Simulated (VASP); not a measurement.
# La2Ag2Sb5 (a cell with a defect) in VASP: further runs, part 2 of 2

VASP 6.6.1. Earlier steps stand in the parts before.

## (3) Single point, PBE+D4

File INCAR:

```
SYSTEM = La2Ag2Sb5
PREC = Accurate
ENCUT = 520
EDIFF = 1E-6
ISMEAR = 0
SIGMA = 0.1
LREAL = .FALSE.
LASPH = .TRUE.
NELM = 100
ALGO = Normal
ISIF = 2
LWAVE = .FALSE.
LCHARG = .FALSE.
GGA = PE
IVDW = 13
NBANDS = 44
```

File KPOINTS:

```
regular mesh
0
G
  3 3 2
  0 0 0
```

File POSCAR:

```
La2Ag2Sb5
1.0
    4.3806900000     -0.0044630000      0.0080240000
   -0.0044630000      4.3568010000     -0.0222230000
    0.0198560000     -0.0549950000     10.7896410000
Ag La Sb
2 2 5
Direct
    0.7288814075      0.2123174802      0.9687792010
    0.2730409697      0.7293470131     -0.0125790656
    0.2355238086      0.2667863333      0.7664118713
    0.7659435263      0.7823467203      0.2232306117
    0.2330187420      0.2217160604      0.3363540505
    0.7546165683      0.7668564566      0.7014114564
    0.7536200588      0.2474212139      0.5019835594
    0.2543690769      0.7258327648      0.4968936524
    0.2167772752      0.2461300329      0.0969196590
```

Potentials or basis: VASP PAW PBE potentials, release 64 (Ag, La, Sb).

Command:

```sh
$ cat potpaw_PBE.64/Ag/POTCAR potpaw_PBE.64/La/POTCAR potpaw_PBE.64/Sb/POTCAR > POTCAR
$ mpirun -np 1 vasp_std > vasp.out
```

Wall time 2.9 min (1 thread of Intel Xeon Platinum 8259CL at 2.50GHz (Skylake/Cascade Lake), shared host); peak memory 0.34 GiB.

It converged, with:

```
Free energy                : -39.7652 eV
Pressure                   : 18.6 GPa
Largest force              : 2.341 eV/Å
Dispersion energy per atom : -0.570 eV
```

Forces on the atoms (eV/Å):
```
Ag  -0.243 -0.085 -1.038
Ag   0.352  1.010 -1.884
La   0.452  0.109 -1.289
La  -1.047 -1.090  0.333
Sb   1.044  0.410 -1.293
Sb  -0.461  0.068  2.294
Sb  -0.740  0.001  1.475
Sb   0.335 -0.149  1.617
Sb   0.308 -0.274 -0.216
```

Stress tensor (GPa, compression positive):
```
16.24  0.79 -0.06
 0.79 18.55 -0.80
-0.06 -0.80 20.88
```

Levels at points of the mesh, in eV from the Fermi level:
| k point | band 30 | band 31 | band 32 | band 33 | band 34 | band 35 | band 36 | band 37 | band 38 | band 39 |
| --- | --- | --- | --- | --- | --- | --- | --- | --- | --- | --- |
| (0.00, 0.00, 0.00) | -1.76 | -1.54 | -1.50 | -0.71 | -0.51 | -0.27 | 0.39 | 0.53 | 0.73 | 1.37 |
| (0.00, 0.00, 0.50) | -1.81 | -1.70 | -1.67 | -1.15 | -0.67 | 0.22 | 0.40 | 0.59 | 1.44 | 1.60 |

Caveat: the k points lie up to 0.48 Å⁻¹ apart; spin-orbit coupling is left out, which moves the levels of the heavy elements.

## (4) Single point, PBE+D4

File INCAR:

```
SYSTEM = La2Ag2Sb5
ALGO = Normal
EDIFF = 1E-6
ENCUT = 520
GGA = PE
ISIF = 2
ISMEAR = 0
IVDW = 13
LASPH = .True.
LCHARG = .False.
LREAL = .False.
LWAVE = .False.
NBANDS = 44
NELM = 100
PREC = Accurate
SIGMA = 0.1
```

File KPOINTS:

```
k-points
0
Gamma
  3 3 2
  0 0 0
```

File POSCAR:

```
La2Ag2Sb5
1.0
    4.3806900000     -0.0044630000      0.0080240000
   -0.0044630000      4.3568010000     -0.0222230000
    0.0198560000     -0.0549950000     10.7896410000
Ag La Sb
2 2 5
Direct
    0.7061817944      0.1906099256      0.9555382354
    0.2837457993      0.7315607481     -0.0200156151
    0.2403803823      0.2722579662      0.7654688953
    0.7531745538      0.7883619953      0.2251824964
    0.2404814798      0.2115243155      0.3458510882
    0.7481532993      0.7648152008      0.7153854615
    0.7443499739      0.2511394656      0.5023845935
    0.2635450559      0.7216826470      0.5021997736
    0.2380649113      0.2530662662      0.0882785311
```

Potentials or basis: VASP PAW PBE potentials, release 64 (Ag, La, Sb).

Command:

```sh
$ cat potpaw_PBE.64/Ag/POTCAR potpaw_PBE.64/La/POTCAR potpaw_PBE.64/Sb/POTCAR > POTCAR
$ mpirun -np 1 vasp_std > vasp.out
```

OUTCAR:

```text
SYSTEM = La2Ag2Sb5
   EDIFF = 1E-6
   ENCUT = 520
   GGA = PE
   ISIF = 2
   ISMEAR = 0
   IVDW = 13
   LASPH = .True.
   LREAL = .False.
   NELM = 100
   PREC = Accurate

 ion  position               nearest neighbor table
   1  0.706  0.191  0.956-   9 2.51   2 2.74   9 2.75   3 2.92   2 3.01   3 3.13   6 3.18   2 3.24
                             4 3.42   2 3.46   6 3.62
   2  0.284  0.732  0.980-   9 2.41   9 2.55   1 2.74   1 3.01   3 3.05   1 3.24   3 3.33   4 3.36
                             1 3.46   6 3.50   4 3.52
   3  0.240  0.272  0.765-   1 2.92   2 3.05   6 3.10   1 3.13   6 3.13   6 3.14   6 3.18   2 3.33
                             8 3.47   9 3.48   7 3.58   7 3.59   8 3.70
   4  0.753  0.788  0.225-   5 3.10   5 3.18   9 3.29   2 3.36   9 3.39   1 3.42   9 3.47   2 3.52
                             9 3.56   5 3.56   7 3.59   5 3.62   8 3.69
   5  0.240  0.212  0.346-   8 2.74   7 2.75   8 2.78   9 2.79   7 2.79   4 3.10   4 3.18   4 3.56
                             4 3.62
   6  0.748  0.765  0.715-   3 3.10   3 3.13   3 3.14   8 3.14   7 3.14   1 3.18   3 3.18   7 3.19
                             8 3.22   2 3.50   1 3.62
   7  0.744  0.251  0.502-   5 2.75   5 2.79   8 2.94   8 3.06   8 3.12   6 3.14   6 3.19   8 3.24
[... 206 lines left out ...]
      4      -6.1713      2.00000
      5      -6.1364      2.00000
      6      -5.9212      2.00000
[... 459 lines left out ...]
     43      12.4844      0.00000
     44      12.5688      0.00000

------------------------ aborting loop because EDIFF is reached ----------------------------------------

  DFT-D4 for vdW energy calculation

  Edisp (eV):   -5.12833

  FORCE on cell =-STRESS in cart. coord.  units (eV):
  Direction    XX          YY          ZZ          XY          YZ          ZX
  --------------------------------------------------------------------------------------
  -------------------------------------------------------------------------------------
  Total      22.46232    25.42636    22.86818     0.60834    -1.58812    -0.79621
  in kB     174.76772   197.82939   177.92545     4.73318   -12.35637    -6.19491
  external pressure =      183.51 kB  Pullay stress =        0.00 kB

 VOLUME and BASIS-vectors are now :
 -----------------------------------------------------------------------------
  energy-cutoff  :      520.00
  volume of cell :      205.92
      direct lattice vectors                 reciprocal lattice vectors
     4.380690000 -0.004463000  0.008024000     0.228275545  0.000231703 -0.000418911
    -0.004463000  4.356801000 -0.022223000     0.000231703  0.229532408  0.001169505
     0.019856000 -0.054995000 10.789641000    -0.000169286  0.000472587  0.092684210

 POSITION                                       TOTAL-FORCE (eV/Angst)
 -----------------------------------------------------------------------------------
      3.11169      0.77475     10.31135         2.092498     -0.074257     -0.641218
      1.25920      3.13210     10.55970        -0.124589      1.205655     -1.728843
      1.06702      1.14300      8.25501        -0.144886     -0.121145     -1.901151
      3.30038      3.41899      2.41816        -0.155924     -0.960168      0.093387
      1.05940      0.90148      3.72884         0.090820      0.513648     -3.488916
      3.28822      3.28947      7.70776        -0.128901      0.348679      1.868999
      3.26962      1.06321      5.42094         0.125121     -0.081181      1.926654
      1.16126      3.11543      5.40463        -0.152383     -0.204050      1.931183
      1.04351      1.09664      0.94878        -1.601756     -0.627181      1.939904
 -----------------------------------------------------------------------------------
    total drift:                               -0.000130     -0.000110      0.001818

  FREE ENERGIE OF THE ION-ELECTRON SYSTEM (eV)
  ---------------------------------------------------
  free  energy   TOTEN  =       -40.0089609560 eV

  energy  without entropy=      -39.9751781374  energy(sigma->0) =      -39.99206955
```

stdout:

```text
POSCAR found type information on POSCAR AgLaSb
 POSCAR found :  3 types and       9 ions
 scaLAPACK will be used
 LDA part: xc-table for (Slater+PW92), standard interpolation
 POSCAR, INCAR and KPOINTS ok, starting setup
 FFT: planning ... GRIDC
 FFT: planning ... GRID_SOFT
 FFT: planning ... GRID
 WAVECAR not read
 entering main loop
```

It took 3.6 min on 1 thread of Intel Xeon Platinum 8259CL at 2.50GHz (Skylake/Cascade Lake), shared host; peak memory 0.35 GiB.

What came out:

```yaml
Free_energy: -40.0090 eV
Pressure: 18.4 GPa
Largest_force: 3.528 eV/Å
Dispersion_energy_per_atom: -0.570 eV
```

Forces in eV/Å, atoms in the order of the input:
```
Ag   2.092 -0.074 -0.641
Ag  -0.125  1.206 -1.729
La  -0.145 -0.121 -1.901
La  -0.156 -0.960  0.093
Sb   0.091  0.514 -3.489
Sb  -0.129  0.349  1.869
Sb   0.125 -0.081  1.927
Sb  -0.152 -0.204  1.931
Sb  -1.602 -0.627  1.940
```

Caveat: the k points lie up to 0.48 Å⁻¹ apart; spin-orbit coupling is left out, which moves the levels of the heavy elements.
